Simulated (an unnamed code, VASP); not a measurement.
# One calculation of Pd, two programs

The input INCAR:

```
SYSTEM = Pd
  PREC = Accurate
  ENCUT = 600
  EDIFF = 1E-6
  ISMEAR = -1
  SIGMA = 0.05
  LREAL = .FALSE.
  LASPH = .TRUE.
  NELM = 150
  ALGO = Normal
  ISIF = 3
  LWAVE = .FALSE.
  LCHARG = .FALSE.
  ISPIN = 2
  MAGMOM = 0.5
  LORBIT = 11
  LMAXMIX = 4
  GGA = B5
  ALDAX = 1.0
  AGGAX = 1.0
  AGGAC = 1.0
  ALDAC = 0.0
  IBRION = 2
  NSW = 80
  EDIFFG = -0.01
```

File KPOINTS:

```
Automatic mesh
0
G
  12 12 12
  0 0 0
```

File POSCAR:

```
Pd
1.0
    2.5140960172      0.0000000000      0.0000000000
    0.0000000000      2.5140960172      0.0000000000
    0.0000000000      0.0000000000      2.5140960172
Pd
1
Direct
    0.0000000000      0.0000000000      0.0000000000
```

Input for the unnamed code:

```yaml
crystal:
  lattice:
    - [2.5140960172, 0.0, 0.0]
    - [0.0, 2.5140960172, 0.0]
    - [0.0, 0.0, 2.5140960172]
  atoms:
    - { symbol: Pd, position: [0.0, 0.0, 0.0], spin: 0.5 }
hamiltonian:
  xc: blyp
  pseudopotentials:
    kind: paw
    paw:
      Pd: "pseudopotentials/Pd.paw"
basis:
  ecutwfc: 420
  fft_grid_basis: typed
kpoints:
  mp_grid: { grid: [12, 12, 12], shift: [0, 0, 0] }
magnetization:
  spin_polarized: true
scf:
  occupations: { method: fermi_dirac, width: 0.05 }
relax:
  max_steps: 60
  f_tol: 0.01
  cell: {}
```

Alike in both runs: task relaxation of cell and atoms; functional BLYP; k mesh 12 × 12 × 12; occupations fermi-dirac, width 0.05 eV; collinear spin.

|  | VASP | unnamed code |
| --- | --- | --- |
| version | VASP 6.6.1 | unnamed code |
| potentials or method | VASP PAW PBE potentials, release 64 (Pd), cutoff 600 eV | plane waves (420 eV) with PAW, scalar-relativistic |
| valence electrons in the cell | 10 | 18 |

The unnamed code gave:

| Item | Value |
| --- | --- |
| net moment per atom (μB) | 0.00 |
| relaxed volume (Å³/atom) | 19.01 |
| relaxed length of the cell vector where the two differ most in proportion (Å) | 2.669 |

Question: Estimate VASP's values.

Answer: net moment per atom (μB): 0.00; relaxed volume (Å³/atom): 19.05; relaxed length of the cell vector where the two differ most in proportion (Å): 2.671.

VASP's potentials were made for PBE, not for BLYP. VASP's potentials hold 10 valence electrons a cell and the unnamed code's 18, so a difference there can come from the potentials and not from the codes. The unnamed code's warnings: seeded moment not kept.

Noted on VASP's run: the volume moved by over 15 %.
